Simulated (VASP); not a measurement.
Write the native input for VASP 6.6.1 that does the following.

```
Task                   : single point
Functional             : PBEsol
Potentials or basis    : VASP PAW PBE potentials, release 64 (Cs_sv, I)
Cutoff                 : 500 eV
k mesh                 : 4 × 4 × 4
Occupations            : fermi-dirac, width 0.05 eV
Spin                   : no spin polarisation
Dipole correction      : no
Further INCAR settings : ALGO = Normal; EDIFF = 1e-06; NBANDS = 42
```

The structure of CsI lies in POSCAR:

```
CsI
1.0
   -0.0031077803      3.8207033361      3.8204256863
    7.6350924360      0.0009096898      7.6335879440
    7.6382803938      7.6374070109     -0.0023203795
Cs I
4 4
Direct
   -0.0136108594     -0.0016865343      0.0076201718
   -0.0136589257     -0.0020237335      0.5078179650
   -0.0137485596      0.4978764781      0.0080369884
   -0.0135761730      0.4983419551      0.5076384397
    0.4862117043      0.2479912678      0.2579638348
    0.4864846403      0.2482399950      0.7576261130
    0.4865306376      0.7482509472      0.2575949874
    0.4861313259      0.7480279316      0.7579259314
```

These files were run (other wordings do the same):

INCAR

```
SYSTEM = CsI
ALGO = Normal ; EDIFF = 1E-6
ENCUT = 500 ; GGA = PS
GGA_COMPAT = .False. ; ISIF = 2
ISMEAR = -1 ; LASPH = .True.
LCHARG = .True. ; LELF = .True.
LREAL = .False. ; LVHAR = .True.
LWAVE = .False. ; NBANDS = 42
NELM = 120 ; PREC = Accurate
SIGMA = 0.05
```

KPOINTS

```
k-points
0
Gamma
  4 4 4
  0 0 0
```

Potentials or basis: VASP PAW PBE potentials, release 64 (Cs_sv, I).

The run is started by

```bash
$ cat potpaw_PBE.64/Cs_sv/POTCAR potpaw_PBE.64/I/POTCAR > POTCAR
$ mpirun -np 1 vasp_std > vasp.out
```

It gave:

```
Pressure               : 0.0 GPa
Band gap on the k mesh : 3.90 eV
```

Caveat: the PAW data sets were made with another functional, which shifts forces and pressure a little; spin-orbit coupling is left out, which moves the levels of the heavy elements.

Wall time 23 min on 1 thread of Intel Xeon 8259CL, with other jobs on the host, peak memory 0.87 GiB.
